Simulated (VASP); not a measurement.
# As (Fd-3m) in VASP: a series of runs, part 3 of 3

VASP 6.6.1. Earlier steps stand in the parts before.

## Step 5: Single point, LDA

INCAR

```
  ALGO = Normal
  EDIFF = 1E-6
  ENCUT = 500
  GGA = CA
  GGA_COMPAT = False
  ISIF = 2
  ISMEAR = -1
  LASPH = True
  LCHARG = False
  LREAL = False
  LWAVE = False
  NBANDS = 12
  NELM = 120
  PREC = Accurate
  SIGMA = 0.1
```

KPOINTS

```
k-points
0
Gamma
  12 12 12
```

POSCAR

```
As
1.0
    0.0000000000      2.6814274902      2.6814274902
    2.6814274902      0.0000000000      2.6814274902
    2.6814274902      2.6814274902      0.0000000000
As
2
Direct
   -0.1250000000     -0.1250000000     -0.1250000000
    0.1250000000      0.1250000000      0.1250000000
```

Potentials or basis: VASP PAW LDA potentials, release 64 (As).

Launch:

```console
$ cat potpaw_LDA.64/As/POTCAR > POTCAR
$ mpirun -np 1 vasp_std > vasp.out
```

OUTCAR:

```text
EDIFF = 1E-6
   ENCUT = 500
   GGA = CA
   ISIF = 2
   ISMEAR = -1
   LASPH = True
   LREAL = False
   NELM = 120
   PREC = Accurate

 ion  position               nearest neighbor table
   1  0.875  0.875  0.875-   2 2.32   2 2.32   2 2.32   2 2.32
   2  0.125  0.125  0.125-   1 2.32   1 2.32   1 2.32   1 2.32

  LATTYP: Found a face centered cubic cell.
 ALAT       =     5.3628549804

  Lattice vectors:

 A1 = (   0.0000000000,   2.6814274902,   2.6814274902)
 A2 = (   2.6814274902,   0.0000000000,   2.6814274902)
 A3 = (   2.6814274902,   2.6814274902,   0.0000000000)

Analysis of symmetry for initial positions (statically):
=====================================================================
 Subroutine PRICEL returns:
 Original cell was already a primitive cell.

 Routine SETGRP: Setting up the symmetry group for a
 face centered cubic supercell.

 Subroutine GETGRP returns: Found 48 space group operations
 (whereof 12 operations were pure point group operations)
 out of a pool of 48 trial point group operations.

The static configuration has the point symmetry D_3d.
 The point group associated with its full space group is O_h .

Analysis of symmetry for dynamics (positions and initial velocities):
=====================================================================
 Subroutine PRICEL returns:
 Original cell was already a primitive cell.

 Routine SETGRP: Setting up the symmetry group for a
 face centered cubic supercell.

 Subroutine GETGRP returns: Found 48 space group operations
 (whereof 12 operations were pure point group operations)
 out of a pool of 48 trial point group operations.

The dynamic configuration has the point symmetry D_3d.
 The point group associated with its full space group is O_h .

 Subroutine INISYM returns: Found 48 space group operations
 (whereof 12 operations are pure point group operations),
 and found     1 'primitive' translations

----------------------------------------------------------------------------------------

                                     Primitive cell

  volume of cell :      38.5592

[... 118 lines left out ...]
   LRPA    =     F    only Hartree local field effects (RPA)
 non-spin polarized calculation
  energy-cutoff  :      500.00
  volume of cell :       38.56
 maximum number of plane-waves:      1002
   NGX = 13   NGY = 13   NGZ = 13

 number of electron      10.0000000 magnetization

 number of electron       9.9999997 magnetization

 Free energy of the ion-electron system (eV)
  ---------------------------------------------------
  ext. energy  EPLUGINS =         0.00000000
  ---------------------------------------------------
  free energy    TOTEN  =        -8.87292268 eV

  energy without entropy =       -8.85149045  energy(sigma->0) =       -8.86220656

 E-fermi :   7.0485     XC(G=0): -10.4792

 val. band max:        7.0217417949   @ k =   0.2500   0.1667   0.0000
 cond. band min:       7.1082550782   @ k =   0.3333   0.2500   0.0000
 fundamental gap:      0.0865132833
 Fermi energy:         7.0484665939

 k-point     1 :       0.0000    0.0000    0.0000
  band No.  band energies     occupation
      1     -10.1065      2.00000
      2       3.4337      2.00000
      3       3.8906      2.00000
      4       3.8906      2.00000
      5       3.8906      2.00000
      6       7.1147      0.68023
      7       7.1147      0.68023
      8       7.1147      0.68023
      9      11.9768      0.00000
     10      14.9758      0.00000
     11      14.9758      0.00000
     12      16.9806      0.00000
[... 331 lines left out ...]
 k-point    24 :      -0.4167    0.1667    0.0000
  band No.  band energies     occupation
      1      -7.6469      2.00000
      2      -4.3510      2.00000
      3       0.5656      2.00000
      4       2.1061      2.00000
      5       5.9528      1.99997
      6       8.6598      0.00000
      7       9.5399      0.00000
      8      12.5745      0.00000
      9      13.9428      0.00000
     10      15.2020      0.00000
     11      16.2758      0.00000
     12      18.7123      0.00000

 [... further k-points ...]

------------------------ aborting loop because EDIFF is reached ----------------------------------------

  FORCE on cell =-STRESS in cart. coord.  units (eV):
  Direction    XX          YY          ZZ          XY          YZ          ZX
  --------------------------------------------------------------------------------------
  -------------------------------------------------------------------------------------
  Total        7.7328777      7.7328777      7.7328777      0.0000000      0.0000000      0.0000000
  in kB      321.3094909    321.3094909    321.3094909      0.0000000      0.0000000      0.0000000
  external PRESSURE =     321.3094909 kB  Pullay stress =       0.0000000 kB

 VOLUME and BASIS-vectors are now :
 -----------------------------------------------------------------------------
  energy-cutoff  :      500.00
  volume of cell :       38.56
      direct lattice vectors                 reciprocal lattice vectors
     0.000000000  2.681427490  2.681427490    -0.186467843  0.186467843  0.186467843
     2.681427490  0.000000000  2.681427490     0.186467843 -0.186467843  0.186467843
     2.681427490  2.681427490  0.000000000     0.186467843  0.186467843 -0.186467843

 POSITION                                       TOTAL-FORCE (eV/Angst)
 -----------------------------------------------------------------------------------
      4.69250      4.69250      4.69250         0.000000      0.000000      0.000000
      0.67036      0.67036      0.67036        -0.000000     -0.000000     -0.000000
 -----------------------------------------------------------------------------------
    total drift:                                0.000000     -0.000000     -0.000000

  FREE ENERGIE OF THE ION-ELECTRON SYSTEM (eV)
  ---------------------------------------------------
  free  energy   TOTEN  =        -8.8729226762 eV

  energy  without entropy=       -8.8514904536  energy(sigma->0) =       -8.86220656
```

OSZICAR:

```text
N       E                     dE             d eps       ncg     rms          rms(c)
DAV:   1     0.253916204799E+02    0.25392E+02   -0.41217E+03  1728   0.679E+02
DAV:   2    -0.754195622065E+01   -0.32934E+02   -0.31463E+02  2296   0.110E+02
DAV:   3    -0.899462397638E+01   -0.14527E+01   -0.14408E+01  2268   0.226E+01
DAV:   4    -0.900187405321E+01   -0.72501E-02   -0.72478E-02  1864   0.176E+00
DAV:   5    -0.900189576121E+01   -0.21708E-04   -0.21709E-04  2180   0.103E-01    0.709E+00
DAV:   6    -0.890970477957E+01    0.92191E-01   -0.44852E-02  1880   0.105E+00    0.420E+00
DAV:   7    -0.887356175026E+01    0.36143E-01   -0.64552E-02  1924   0.128E+00    0.214E-01
DAV:   8    -0.887292787114E+01    0.63388E-03   -0.28675E-03  1880   0.292E-01    0.302E-02
DAV:   9    -0.887292278895E+01    0.50822E-05   -0.33862E-05  2072   0.376E-02    0.113E-02
DAV:  10    -0.887292267617E+01    0.11277E-06   -0.69152E-07  1304   0.530E-03
   1 F= -.88729227E+01 E0= -.88622066E+01  d E =-.214322E-01
```

It took 18 s on 1 thread of Intel Xeon 8481C, shared host; peak memory 0.15 GiB.

What came out:

- Free energy: -8.8729 eV
- Pressure: 32.1 GPa
- Band gap on the k mesh: zero (bands 5 and 6 overlap by 3.50 eV)

Levels at points of the mesh, in eV from the Fermi level:
```csv
k point,band 2,band 3,band 4,band 5,band 6,band 7,band 8,band 9
"(0.00, 0.00, 0.00)",-3.61,-3.16,-3.16,-3.16,0.07,0.07,0.07,4.93
"(0.50, 0.00, 0.00)",-11.37,-4.57,-4.57,-2.80,1.51,1.51,5.76,8.91
"(0.50, 0.50, 0.00)",-13.02,-6.24,-6.24,-1.66,-1.66,7.26,7.26,9.79
```

Caveat: the cell stands under pressure.

## Step 6: Summary

```csv
task,cell,gap on the mesh (eV),pressure (GPa)
single point,"a = 3.792 Å, angles 60.0°, 2 atoms",none,32.1
relaxation of cell and atoms,"relaxed to 31 GPa from a = 3.633 Å, angles 60.0°, 2 atoms",none,31.0
relaxation of cell and atoms,"relaxed to 31 GPa from a = 3.792 Å, angles 60.0°, 2 atoms",none,31.0
```

Alike in all rows: level LDA; potentials or basis VASP PAW LDA potentials, release 64 (As); no spin polarisation; k mesh 12 × 12 × 12; cutoff (eV) 500; smearing fermi-dirac 0.1 eV.

Caveats: the cell is relaxed towards a set pressure, so the run minimises the enthalpy, not the energy (at least some runs); the cell stands under pressure (at least some runs).

Absolute energies hang on the potentials; compare differences alone.

The gap in the log of VASP goes by the Fermi energy; the results here count the filled bands.